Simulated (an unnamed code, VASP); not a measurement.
One calculation of Ir2Ru3, two programs

INCAR

```
PREC = Accurate ; ENCUT = 600
EDIFF = 1E-6 ; ISMEAR = 0
SIGMA = 0.1 ; LREAL = False
LASPH = True ; NELM = 60
ALGO = Fast ; ISIF = 3
LWAVE = False ; LCHARG = False
GGA = PE ; IBRION = 2
NSW = 90 ; EDIFFG = -0.04
```

Contents of KPOINTS:

```
Automatic mesh
0
Gamma
  6 6 1
```

File POSCAR:

```
Ir2Ru3
1.0
    2.7101869500      0.0000000000      0.0000000000
   -1.3550934800      2.3470907500      0.0000000000
    0.0000000000      0.0000000000     21.5510504800
Ru Ir
6 4
Direct
    0.3333333300      0.6666666700      0.9500000000
    0.3333333300      0.6666666700      0.5500000000
    0.3333333300      0.6666666700      0.7500000000
    0.6666666700      0.3333333300      0.0500000000
    0.6666666700      0.3333333300      0.2500000000
    0.6666666700      0.3333333300      0.4500000000
    0.3333333300      0.6666666700      0.1500000000
    0.3333333300      0.6666666700      0.3500000000
    0.6666666700      0.3333333300      0.6500000000
    0.6666666700      0.3333333300      0.8500000000
```

Input for the unnamed code:

```yaml
crystal:
  lattice:
    - [2.71018695, 0.0, 0.0]
    - [-1.35509348, 2.34709075, 0.0]
    - [0.0, 0.0, 21.55105048]
  atoms:
    - { symbol: Ru, position: [0.33333333, 0.66666667, 0.95] }
    - { symbol: Ru, position: [0.33333333, 0.66666667, 0.55] }
    - { symbol: Ru, position: [0.33333333, 0.66666667, 0.75] }
    - { symbol: Ru, position: [0.66666667, 0.33333333, 0.05] }
    - { symbol: Ru, position: [0.66666667, 0.33333333, 0.25] }
    - { symbol: Ru, position: [0.66666667, 0.33333333, 0.45] }
    - { symbol: Ir, position: [0.33333333, 0.66666667, 0.15] }
    - { symbol: Ir, position: [0.33333333, 0.66666667, 0.35] }
    - { symbol: Ir, position: [0.66666667, 0.33333333, 0.65] }
    - { symbol: Ir, position: [0.66666667, 0.33333333, 0.85] }
basis:
  ecutwfc: 420
kpoints:
  mp_grid: { grid: [6, 6, 1] }
hamiltonian:
  xc: pbe
scf:
  occupations: { method: gaussian, width: 0.1 }
  lower_state_search: "off"
output:
  forces: true
  stress: true
  eigenvalues: true
relax:
  adjacent_minimum: "off"
  f_tol: 0.04
  max_steps: 70
  cell: { stress_tol: 0.4 }
```

Alike in both runs: task relaxation of cell and atoms; functional PBE; k mesh 6 × 6 × 1; occupations gaussian, width 0.1 eV; no spin polarisation.

```csv
,VASP,unnamed code
version,VASP 6.6.1,unnamed code
potentials or method,"VASP PAW PBE potentials, release 64 (Ru_pv, Ir)","scalar-relativistic, plane waves, PAW"
plane-wave cutoff (eV),600,420
valence electrons in the cell,120,164
```

```tsv
	VASP	unnamed code	unnamed code less VASP
gap on the k mesh at the Fermi level, each at its own relaxed structure (eV)	none	none	-
relaxed volume (Å³/atom)	14.12	14.11	-0.009
relaxed length of the cell vector where the two differ most in proportion (Å)	21.443	21.436	-0.0076
```

A gap of «none» marks a metal or a gap that the smearing closes. VASP's potentials hold 120 valence electrons a cell and the unnamed code's 164, so a difference there can come from the potentials and not from the codes.

The k mesh is coarse, so the values compare programs but aren't converged. Neither program's run includes spin-orbit coupling.

How long it took:

- unnamed code: 34 s of wall time on 1 thread of an Intel Xeon Platinum 8488C (Sapphire Rapids), started by `dft run input.yaml --threads 1 --pin off --max-ram 2560MiB --backend cpu --events-out ev --progress --plain --runs-dir out`.

Each run was timed once on a shared host, so it is rough. The unnamed code's time covers its whole relaxation, of 7 steps. The unnamed code was a development build. These times show the scale of the cost.
